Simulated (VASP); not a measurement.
Set up this calculation in VASP 6.6.1, as the native input.

| Quantity | Value |
| --- | --- |
| Task | single point |
| Functional | PBE |
| Potentials or basis | VASP PAW PBE potentials, release 64 (Si, C) |
| Cutoff | 600 eV |
| k mesh | 4 × 4 × 4 |
| Occupations | gaussian, width 0.2 eV |
| Spin | no spin polarisation |
| Dipole correction | no |
| Further INCAR settings | ALGO = Normal; EDIFF = 1e-06; NBANDS = 23 |

The structure of Si6C lies in POSCAR:

```
Si6C
1.0
   -3.2481413651      3.2481413651      3.2481413651
    3.2481413651     -3.2481413651      3.2481413651
    3.2481413651      3.2481413651     -3.2481413651
Si C
6 1
Direct
    0.7015110245      0.7015110245      0.0000000000
    0.2984889755      0.2984889755      0.0000000000
    0.0000000000      0.2984889755      0.2984889755
    0.0000000000      0.7015110245      0.7015110245
    0.7015110245      0.0000000000      0.7015110245
    0.2984889755      0.0000000000      0.2984889755
    0.0000000000      0.0000000000      0.0000000000
```

The cell was generated, and may not be a known phase.

The input as run:

INCAR

```
SYSTEM = Si6C
  PREC = Accurate
  ENCUT = 600
  EDIFF = 1E-6
  ISMEAR = 0
  SIGMA = 0.2
  LREAL = .False.
  LASPH = .True.
  NELM = 120
  ALGO = Normal
  ISIF = 2
  LWAVE = .False.
  LCHARG = .False.
  GGA = PE
  NBANDS = 23
  GGA_COMPAT = .False.
```

KPOINTS

```
regular mesh
0
Gamma
  4 4 4
  0 0 0
```

Potentials or basis: VASP PAW PBE potentials, release 64 (Si, C).

Run with:

```sh
$ cat potpaw_PBE.64/Si/POTCAR potpaw_PBE.64/C/POTCAR > POTCAR
$ mpirun -np 1 vasp_std > vasp.out
```

Results of the run:

```
Pressure               : -0.1 GPa
Band gap on the k mesh : zero (bands 14 and 15 overlap by 1.15 eV)
```

Run time: 39 s on 1 thread of Intel Xeon 8481C (shared host), peak memory 0.31 GiB.
